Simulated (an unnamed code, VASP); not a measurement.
**Li2O: VASP beside the unnamed code**

```
Li O
1.0
     0.00000    2.50892    1.95696
     2.50892    0.00000    1.95696
     2.50892    2.50892    0.00000
Li O
2 1
Direct
  0.25000 0.25000 0.25000
  0.75000 0.75000 0.75000
  0.00000 0.00000 0.00000
```

Alike in both runs: task single point; functional PBE; k mesh 10 × 10 × 10; occupations gaussian, width 0.05 eV; no spin polarisation.

|  | VASP | unnamed code |
| --- | --- | --- |
| version | VASP 6.6.1 | unnamed code |
| potentials or method | VASP PAW PBE potentials, release 64 (Li_sv, O) | scalar-relativistic, plane waves, PAW |
| plane-wave cutoff (eV) | 750 | 420 |
| valence electrons in the cell | 12 | 12 |

```csv
,VASP,unnamed code,unnamed code less VASP
gap on the k mesh at the Fermi level (eV),4.52,4.53,+0.012
least direct gap on the mesh (eV),4.97,4.97,-0.004
pressure (GPa),-0.6,-0.2,+0.37
"traceless stress, the component that is largest in VASP (GPa)",27.54,27.57,+0.025
```

The functional is the same, so the differences come from potentials, cutoffs and numerics.

Cost of the runs:

- unnamed code: 3.2 s of wall time on 1 thread of an Arm Neoverse N1, started by `dft run input.yaml --threads 1 --pin off --max-ram 2560MiB --backend cpu --events-out ev --progress --plain --runs-dir out`.

Each time is that of a single run on a host shared with other jobs, which can slow it. A run may also have computed things that aren't shown. The unnamed code was a development build.
